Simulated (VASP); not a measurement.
A run of VASP 6.6.1 is set up as follows.

File INCAR:

```
SYSTEM = BeZn3Te4
PREC = Accurate
ENCUT = 600
EDIFF = 1E-6
ISMEAR = 0
SIGMA = 0.2
LREAL = .FALSE.
LASPH = .TRUE.
NELM = 120
ALGO = Normal
ISIF = 2
LWAVE = .FALSE.
LCHARG = .FALSE.
GGA = PE
NBANDS = 41
GGA_COMPAT = .FALSE.
```

The input KPOINTS:

```
regular mesh
0
G
  3 3 3
  0 0 0
```

The input POSCAR:

```
BeZn3Te4
1.0
    5.9806058109      0.0000000000      0.0000000000
    0.0000000000      5.9806058109      0.0000000000
    0.0000000000      0.0000000000      5.9806058109
Be Zn Te
1 3 4
Direct
    0.0000000000      0.0000000000      0.0000000000
    0.5000000000      0.0000000000      0.0000000000
    0.0000000000      0.5000000000      0.0000000000
    0.0000000000      0.0000000000      0.5000000000
    0.0000000000      0.5000000000      0.5000000000
    0.5000000000      0.0000000000      0.5000000000
    0.5000000000      0.5000000000      0.0000000000
    0.5000000000      0.5000000000      0.5000000000
```

Potentials or basis: VASP PAW PBE potentials, release 64 (Be, Zn, Te).

The run is started by

```sh
$ cat potpaw_PBE.64/Be/POTCAR potpaw_PBE.64/Zn/POTCAR potpaw_PBE.64/Te/POTCAR > POTCAR
$ mpirun -np 1 vasp_std > vasp.out
```

Estimate the band gap on the k mesh.

zero (bands 31 and 32 overlap by 0.18 eV).

Estimate the pressure.

-0.3 GPa.

Caveat: semilocal functionals underestimate gaps, and a narrow one can read as zero; spin-orbit coupling is left out, which moves the levels of the heavy elements.

The PBE single point behind this (8 atoms in its input) took 52 s on one MPI rank of Intel Xeon 8481C. The host was shared with other jobs, which can slow a run.
